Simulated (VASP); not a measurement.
# H2Pb (P6_3/mmc) in VASP: notebook

Runs on H2Pb. Level: PBE. Tasks: single point, relaxation of cell and atoms.

Everything below comes from runs of VASP 6.6.1. Logs are shortened: lines on timing, memory, paths and dates and some standing lists are left out, and cuts for length are marked.

### 1 The cell of the first run

Symmetry: P6_3/mmc, No. 194, hexagonal system. Conventional cell: a = 3.509 Å, b = 3.509 Å, c = 8.023 Å, α = 90.00°, β = 90.00°, γ = 120.00°. Pb (site symmetry -6m2) has 8 H at 2.35 to 2.83 Å within 3.1 Å. H (site symmetry 3m) has 4 Pb at 2.35 to 2.83 Å and 4 H at 2.37 to 2.61 Å within 3.1 Å.

### 2 Single point, PBE

Contents of INCAR:

```
PREC = Accurate
ENCUT = 520
EDIFF = 1E-6
ISMEAR = 0
SIGMA = 0.1
LREAL = F
LASPH = T
NELM = 100
ALGO = Normal
ISIF = 2
LWAVE = F
LCHARG = F
GGA = PE
NBANDS = 25
```

Contents of KPOINTS:

```
Automatic mesh
0
Gamma
  6 6 4
```

Contents of POSCAR:

```
H2Pb
1.0
    3.5087884113      0.0000000000      0.0000000000
   -1.7543942057      3.0386999007      0.0000000000
    0.0000000000      0.0000000000      8.0227797580
Pb H
2 4
Direct
    0.3333333333      0.6666666667      0.2500000000
    0.6666666667      0.3333333333      0.7500000000
    0.3333333333      0.6666666667      0.6025677670
    0.6666666667      0.3333333333      0.3974322330
    0.6666666667      0.3333333333      0.1025677670
    0.3333333333      0.6666666667      0.8974322330
```

Potentials or basis: VASP PAW PBE potentials, release 64 (Pb_d, H).

Launch:

```console
cat potpaw_PBE.64/Pb_d/POTCAR potpaw_PBE.64/H/POTCAR > POTCAR
mpirun -np 1 vasp_std > vasp.out
```

OUTCAR:

```text
PREC = Accurate
   ENCUT = 520
   EDIFF = 1E-6
   ISMEAR = 0
   LREAL = F
   LASPH = T
   NELM = 100
   ISIF = 2
   GGA = PE

 ion  position               nearest neighbor table
   1  0.333  0.667  0.250-   4 2.35   5 2.35   4 2.35   5 2.35   4 2.35   5 2.35
   2  0.667  0.333  0.750-   3 2.35   6 2.35   3 2.35   6 2.35   3 2.35   6 2.35
   3  0.333  0.667  0.603-   2 2.35   2 2.35   2 2.35
   4  0.667  0.333  0.397-   1 2.35   1 2.35   1 2.35
   5  0.667  0.333  0.103-   1 2.35   1 2.35   1 2.35
   6  0.333  0.667  0.897-   2 2.35   2 2.35   2 2.35

  LATTYP: Found a hexagonal cell.
 ALAT       =     3.5087884113
 C/A-ratio  =     2.2864814909

  Lattice vectors:

 A1 = (   3.5087884113,   0.0000000000,   0.0000000000)
 A2 = (  -1.7543942057,   3.0386999007,   0.0000000000)
 A3 = (   0.0000000000,   0.0000000000,   8.0227797580)

Analysis of symmetry for initial positions (statically):
=====================================================================
 Subroutine PRICEL returns:
 Original cell was already a primitive cell.

 Routine SETGRP: Setting up the symmetry group for a
 hexagonal supercell.

 Subroutine GETGRP returns: Found 24 space group operations
 (whereof 12 operations were pure point group operations)
 out of a pool of 24 trial point group operations.

The static configuration has the point symmetry D_3d.
 The point group associated with its full space group is D_6h.

Analysis of symmetry for dynamics (positions and initial velocities):
=====================================================================
 Subroutine PRICEL returns:
 Original cell was already a primitive cell.

 Routine SETGRP: Setting up the symmetry group for a
 hexagonal supercell.

 Subroutine GETGRP returns: Found 24 space group operations
 (whereof 12 operations were pure point group operations)
 out of a pool of 24 trial point group operations.

The dynamic configuration has the point symmetry D_3d.
 The point group associated with its full space group is D_6h.

 Subroutine INISYM returns: Found 24 space group operations
 (whereof 12 operations are pure point group operations),
 and found     1 'primitive' translations

----------------------------------------------------------------------------------------

                                     Primitive cell

  volume of cell :      85.5401

  direct lattice vectors                    reciprocal lattice vectors
     3.508788411  0.000000000  0.000000000     0.284998661  0.164544054  0.000000000
    -1.754394206  3.038699901  0.000000000     0.000000000  0.329088108  0.000000000
     0.000000000  0.000000000  8.022779758     0.000000000  0.000000000  0.124645077

  length of vectors
     3.508788411  3.508788411  8.022779758     0.329088108  0.329088108  0.124645077

  position of ions in fractional coordinates (direct lattice)
     0.333333333  0.666666667  0.250000000
     0.666666667  0.333333333  0.750000000
     0.333333333  0.666666667  0.602567767
     0.666666667  0.333333333  0.397432233
     0.666666667  0.333333333  0.102567767
     0.333333333  0.666666667  0.897432233

  ion indices of the primitive-cell ions
   primitive index   ion index
                 1           1
                 2           2
                 3           3
                 4           4
                 5           5
                 6           6

----------------------------------------------------------------------------------------

 KPOINTS: Automatic mesh

Automatic generation of k-mesh.
 Grid dimensions read from file:
 generate k-points for:    6    6    4

 Generating k-lattice:

  Cartesian coordinates                     Fractional coordinates (reciprocal lattice)
     0.047499777  0.027424009  0.000000000     0.166666667  0.000000000  0.000000000
     0.000000000  0.054848018  0.000000000     0.000000000  0.166666667  0.000000000
     0.000000000  0.000000000  0.031161269     0.000000000  0.000000000  0.250000000

  Length of vectors
     0.054848018  0.054848018  0.031161269

  Shift w.r.t. Gamma in fractional coordinates (k-lattice)
     0.000000000  0.000000000  0.000000000

 Subroutine IBZKPT returns following result:
 ===========================================

 Found     21 irreducible k-points:

 Following reciprocal coordinates:
            Coordinates               Weight
  0.000000  0.000000  0.000000      1.000000
  0.166667  0.000000  0.000000      6.000000
  0.333333  0.000000  0.000000      6.000000
  0.500000  0.000000  0.000000      3.000000
  0.166667  0.166667  0.000000      6.000000
  0.333333  0.166667  0.000000     12.000000
[... 13 lines left out ...]
  0.333333  0.166667  0.500000     12.000000
  0.333333  0.333333  0.500000      2.000000
   k-points           NKPTS =     21   k-points in BZ     NKDIM =     21   number of bands    NBANDS=     25
   number of dos      NEDOS =    301   number of ions     NIONS =      6
   total plane-waves  NPLWV =  47040
   dimension x,y,z NGX =    28 NGY =   28 NGZ =   60
   dimension x,y,z NGXF=    56 NGYF=   56 NGZF=  120
   ions per type =               2   4
   NGX,Y,Z   is equivalent  to a cutoff of  13.27, 13.27, 12.43 a.u.
   NGXF,Y,Z  is equivalent  to a cutoff of  26.53, 26.53, 24.87 a.u.
 SYSTEM =  unknown system
   PREC   = accura    normal or accurate (medium, high low for compatibility)
   ISTART =      0    job   : 0-new  1-cont  2-samecut
   ICHARG =      2    charge: 1-file 2-atom 10-const
   ISPIN  =      1    spin polarized calculation?
   LNONCOLLINEAR =      F non collinear calculations
   LSORBIT =      F    spin-orbit coupling
   LASPH  =      T    aspherical Exc in radial PAW
   ENCUT  =  520.0 eV  38.22 Ry    6.18 a.u.   6.52  6.52 14.92*2*pi/ulx,y,z
   NELM   =    100;   NELMIN=  2; NELMDL= -5     # of ELM steps
   EDIFF  = 0.1E-05   stopping-criterion for ELM
   LREAL  =      F    real-space projection
   EDIFFG = 0.1E-04   stopping-criterion for IOM
   NSW    =      0    number of steps for IOM
   IBRION =     -1    ionic relax: 0-MD 1-quasi-New 2-CG
   NFREE  =      0    steps in history (QN), initial steepest desc. (CG)
   ISIF   =      2    stress and relaxation
   ISYM   =      2    0-nonsym 1-usesym 2-fastsym
   POTIM  = 0.5000    time-step for ionic-motion
   TEBEG  =    0.0;   TEEND  =   0.0 temperature during run
   PSTRESS=    0.0 pullay stress
   NELECT =      32.0000    total number of electrons
   NUPDOWN=      -1.0000    fix difference up-down
   EMIN   =  10.00;   EMAX   =-10.00  energy-range for DOS
   EFERMI =   0.00;   METHOD = LEGACY
   ISMEAR =     0;   SIGMA  =   0.10  broadening in eV -4-tet -1-fermi 0-gaus
   EFERMI_NEDOS =   21; number of points for ismear=-14 and -15
   IALGO  =     38    algorithm
   IMIX   =      4    mixing-type and parameters
     AMIX     =   0.40;   BMIX     =  1.00
     AMIX_MAG =   1.60;   BMIX_MAG =  1.00
  volume/ion in A,a.u.               =      14.26        96.21
  Fermi-wavevector in a.u.,A,eV,Ry     =   1.179600  2.229121 18.931920  1.391457
  Thomas-Fermi vector in A             =   2.315908
   LORBIT       =      0    0 simple, 1 ext, 2 COOP (PROOUT), +10 PAW based schemes
   GGA     = PE    functional components
   LHFCALC =     F    Hartree Fock is set to
   AEXX    =    0.0000 exact exchange contribution
   IVDW    =     0    specifies the selected vdW correction
   LEPSILON=     F    determine dielectric tensor
   LRPA    =     F    only Hartree local field effects (RPA)
 non-spin polarized calculation
 Gauss-broadening in eV      SIGMA  =   0.10
  energy-cutoff  :      520.00
  volume of cell :       85.54
 maximum number of plane-waves:      2334
 NGX is ok and might be reduce to    28

 number of electron      32.0000003 magnetization

 Free energy of the ion-electron system (eV)
  ---------------------------------------------------
  ext. energy  EPLUGINS =         0.00000000
  ---------------------------------------------------
  free energy    TOTEN  =       -16.89852753 eV

  energy without entropy =      -16.88976962  energy(sigma->0) =      -16.89414857

 E-fermi :   4.6768     XC(G=0):  -9.4120

 val. band max:        4.5587334984   @ k =   0.3333   0.1667   0.2500
 cond. band min:       4.6799236759   @ k =   0.1667   0.0000   0.0000
 fundamental gap:      0.1211901775
 Fermi energy:         4.6767751660

 k-point     1 :       0.0000    0.0000    0.0000
  band No.  band energies     occupation
      1     -12.5011      2.00000
      2     -12.4933      2.00000
      3     -12.4743      2.00000
      4     -12.4743      2.00000
      5     -12.4735      2.00000
      6     -12.4735      2.00000
[... 17 lines left out ...]
     24      15.2708      0.00000
     25      15.7652      0.00000

 k-point     2 :       0.1667    0.0000    0.0000
  band No.  band energies     occupation
      1     -12.5110      2.00000
      2     -12.5044      2.00000
      3     -12.4438      2.00000
      4     -12.4313      2.00000
      5     -12.4141      2.00000
      6     -12.4134      2.00000
[... 17 lines left out ...]
     24      15.2327      0.00000
     25      15.4614      0.00000

 k-point     3 :       0.3333    0.0000    0.0000
  band No.  band energies     occupation
      1     -12.5694      2.00000
      2     -12.5591      2.00000
      3     -12.4240      2.00000
      4     -12.4134      2.00000
      5     -12.3450      2.00000
      6     -12.3308      2.00000
[... 468 lines left out ...]
 k-point    20 :       0.3333    0.1667    0.5000
  band No.  band energies     occupation
      1     -12.5176      2.00000
      2     -12.5176      2.00000
      3     -12.4396      2.00000
      4     -12.4396      2.00000
      5     -12.3522      2.00000
      6     -12.3522      2.00000
[... 17 lines left out ...]
     24      11.8027      0.00000
     25      15.2107      0.00000

 k-point    21 :       0.3333    0.3333    0.5000
  band No.  band energies     occupation
      1     -12.4257      2.00000
      2     -12.4257      2.00000
      3     -12.4007      2.00000
      4     -12.4007      2.00000
      5     -12.3897      2.00000
      6     -12.3897      2.00000
[... 17 lines left out ...]
     24      12.3142      0.00000
     25      17.0647      0.00000

------------------------ aborting loop because EDIFF is reached ----------------------------------------

  FORCE on cell =-STRESS in cart. coord.  units (eV):
  Direction    XX          YY          ZZ          XY          YZ          ZX
  --------------------------------------------------------------------------------------
  -------------------------------------------------------------------------------------
  Total       -0.0599936     -0.0599936     -0.0401467      0.0000000     -0.0000000      0.0000000
  in kB       -1.1236878     -1.1236878     -0.7519522      0.0000000     -0.0000000      0.0000000
  external PRESSURE =      -0.9997759 kB  Pullay stress =       0.0000000 kB

 VOLUME and BASIS-vectors are now :
 -----------------------------------------------------------------------------
  energy-cutoff  :      520.00
  volume of cell :       85.54
      direct lattice vectors                 reciprocal lattice vectors
     3.508788411  0.000000000  0.000000000     0.284998661  0.164544054  0.000000000
    -1.754394206  3.038699901  0.000000000     0.000000000  0.329088108  0.000000000
     0.000000000  0.000000000  8.022779758     0.000000000  0.000000000  0.124645077

 POSITION                                       TOTAL-FORCE (eV/Angst)
 -----------------------------------------------------------------------------------
     -0.00000      2.02580      2.00569         0.000000      0.000000      0.000000
      1.75439      1.01290      6.01708        -0.000000      0.000000      0.000000
     -0.00000      2.02580      4.83427        -0.000000      0.000000      0.002799
      1.75439      1.01290      3.18851         0.000000     -0.000000     -0.002799
      1.75439      1.01290      0.82288         0.000000     -0.000000      0.002799
     -0.00000      2.02580      7.19990        -0.000000      0.000000     -0.002799
 -----------------------------------------------------------------------------------
    total drift:                               -0.000000      0.000000      0.000000

  FREE ENERGIE OF THE ION-ELECTRON SYSTEM (eV)
  ---------------------------------------------------
  free  energy   TOTEN  =       -16.8985275269 eV

  energy  without entropy=      -16.8897696187  energy(sigma->0) =      -16.89414857
```

Run time: 28 s. Hardware: 1 thread of AMD EPYC 9R45 (Zen 5), shared host; peak memory 0.19 GiB.

What came out:

```yaml
Free_energy: -16.8985 eV
Pressure: -0.1 GPa
Band_gap_on_the_k_mesh: zero (bands 16 and 17 overlap by 3.67 eV)
```

Forces on the atoms (eV/Å):
```
Pb   0.000  0.000  0.000
Pb   0.000  0.000  0.000
H    0.000  0.000  0.003
H    0.000  0.000 -0.003
H    0.000  0.000  0.003
H    0.000  0.000 -0.003
```

Caveat: spin-orbit coupling is left out, which moves the levels of the heavy elements.

### 3 Relaxation of cell and atoms, PBE

This run uses another cell than the first one, of 10.59 Å³/atom.

Contents of INCAR:

```
  PREC = Accurate
  ENCUT = 600
  EDIFF = 1E-6
  ISMEAR = 0
  SIGMA = 0.1
  LREAL = F
  LASPH = T
  NELM = 60
  ALGO = Normal
  ISIF = 3
  LWAVE = F
  LCHARG = F
  GGA = PE
  IBRION = 2
  NSW = 90
  EDIFFG = -0.0325
```

KPOINTS is that of step 2.

Contents of POSCAR:

```
H2Pb
1.0
    3.5420401581      0.0000000000      0.0000000000
   -1.7710200791      3.0674967582      0.0000000000
    0.0000000000      0.0000000000      5.8485762319
Pb H
2 4
Direct
    0.3333333333      0.6666666667      0.2500000000
    0.6666666667      0.3333333333      0.7500000000
    0.3333333333      0.6666666667      0.6250000000
    0.6666666667      0.3333333333      0.3750000000
    0.6666666667      0.3333333333      0.1250000000
    0.3333333333      0.6666666667      0.8750000000
```

Potentials or basis: VASP PAW PBE potentials, release 64 (Pb_d, H).

Launch:

```console
cat potpaw_PBE.64/Pb_d/POTCAR potpaw_PBE.64/H/POTCAR > POTCAR
mpirun -np 1 vasp_std > vasp.out
```

Wall time 6.9 min (1 thread of AMD EPYC 9R45 (Zen 5), shared host); peak memory 0.18 GiB.

It converged, with:

```yaml
Free_energy: -16.8612 eV
Relaxed_volume: 13.94 Å³/atom
Relaxed_cell: a = 3.526 Å, b = 3.526 Å, c = 7.768 Å, α = 90.00°, β = 90.00°, γ = 120.00°
Space_group_after_relaxing_to_0.1_Å: P6_3/mmc (No. 194)
Energy_gained_by_relaxing: 327.7 meV/atom
Ionic_steps: 37
Pressure_after_relaxing: 0.1 GPa
Largest_force_after_relaxing: 0.011 eV/Å
Band_gap_on_the_k_mesh: zero (bands 16 and 17 overlap by 3.58 eV)
```

Forces on the atoms (eV/Å):
```
Pb   0.000  0.000  0.000
Pb   0.000  0.000  0.000
H    0.000  0.000  0.011
H    0.000  0.000 -0.011
H    0.000  0.000  0.011
H    0.000  0.000 -0.011
```

Stress tensor (GPa, compression positive):
```
-0.05  0.00  0.00
 0.00 -0.05  0.00
 0.00  0.00  0.35
```

Step by step:
```tsv
step	energy change (eV)	largest force (eV/Å)	pressure (GPa)	volume (Å³)
1	0.0000	0.9151	23.54	63.55
2	-1.3411	0.5333	4.39	78.94
3	-1.4634	0.3811	1.24	84.61
4	-1.4167	0.2473	-2.90	96.76
5	-1.4880	0.2866	-0.45	88.93
6	-1.4878	0.2943	-0.23	88.37
7	-1.5090	0.3372	-0.32	88.06
8	-1.5856	0.3143	-0.19	87.14
9	-1.6850	0.0781	0.68	85.30
10	-1.5527	0.4822	3.12	81.67
11	-1.6974	0.0286	1.12	84.52
12	-1.7138	0.0707	1.06	84.69
13	-1.7366	0.1691	0.76	85.14
14	-1.7368	0.1815	0.74	85.19
15	-1.7478	0.1618	0.59	85.63
16	-1.7725	0.0815	-0.02	86.93
17	-1.7755	0.0784	-1.34	89.55
18	-1.7813	0.0195	-0.77	88.47
19	-1.7908	0.0347	-0.53	87.61
20	-1.8229	0.0485	0.08	84.99
21	-1.8453	0.0978	2.63	79.72
22	-1.8477	0.0948	2.67	79.60
23	-1.8549	0.0779	2.92	79.25
24	-1.8707	0.0601	3.20	78.52
25	-1.8802	0.0433	4.12	77.00
26	-1.8833	0.0489	3.65	77.52
27	-1.8978	0.0334	3.28	77.98
28	-1.9303	0.0143	2.33	79.37
29	-1.9531	0.1142	0.72	82.13
30	-1.9531	0.1101	0.75	82.02
31	-1.9569	0.1001	0.56	82.37
32	-1.9624	0.0765	0.14	83.16
33	-1.9617	0.0272	-0.50	84.77
34	-1.9639	0.0538	-0.18	83.91
35	-1.9645	0.0434	-0.12	83.82
36	-1.9655	0.0112	0.13	83.53
37	-1.9663	0.0113	0.08	83.65
```

Final structure:
```cif
data_structure
_symmetry_space_group_name_H-M 'P 1'
_symmetry_Int_Tables_number 1
_cell_length_a 3.5261
_cell_length_b 3.5261
_cell_length_c 7.7684
_cell_angle_alpha 90.000
_cell_angle_beta 90.000
_cell_angle_gamma 120.000
_cell_volume 83.65
loop_
_atom_site_label
_atom_site_type_symbol
_atom_site_fract_x
_atom_site_fract_y
_atom_site_fract_z
_atom_site_occupancy
Pb1 Pb 0.33333 0.66667 0.25000 1
Pb2 Pb 0.66667 0.33333 0.75000 1
H1 H 0.33333 0.66667 0.59743 1
H2 H 0.66667 0.33333 0.40257 1
H3 H 0.66667 0.33333 0.09743 1
H4 H 0.33333 0.66667 0.90257 1
```

Levels at points of the mesh, in eV from the Fermi level:
```csv
k point,band 13,band 14,band 15,band 16,band 17,band 18,band 19,band 20
"(0.00, 0.00, 0.00)",-6.19,-1.72,0.89,1.74,5.37,6.00,6.00,6.71
"(0.50, 0.00, 0.00)",-5.38,-4.55,-3.36,-1.28,2.08,2.76,2.96,3.44
"(0.00, 0.00, 0.50)",-4.31,-4.31,1.69,1.69,6.33,6.33,6.33,6.33
"(0.50, 0.00, 0.50)",-5.20,-5.20,-1.67,-1.67,1.57,1.57,3.20,3.20
```

Caveat: the volume moved by over 15 % at a fixed basis, so the end points are rough; spin-orbit coupling is left out, which moves the levels of the heavy elements.

The gap in the log of VASP goes by the Fermi energy; the results here count the filled bands.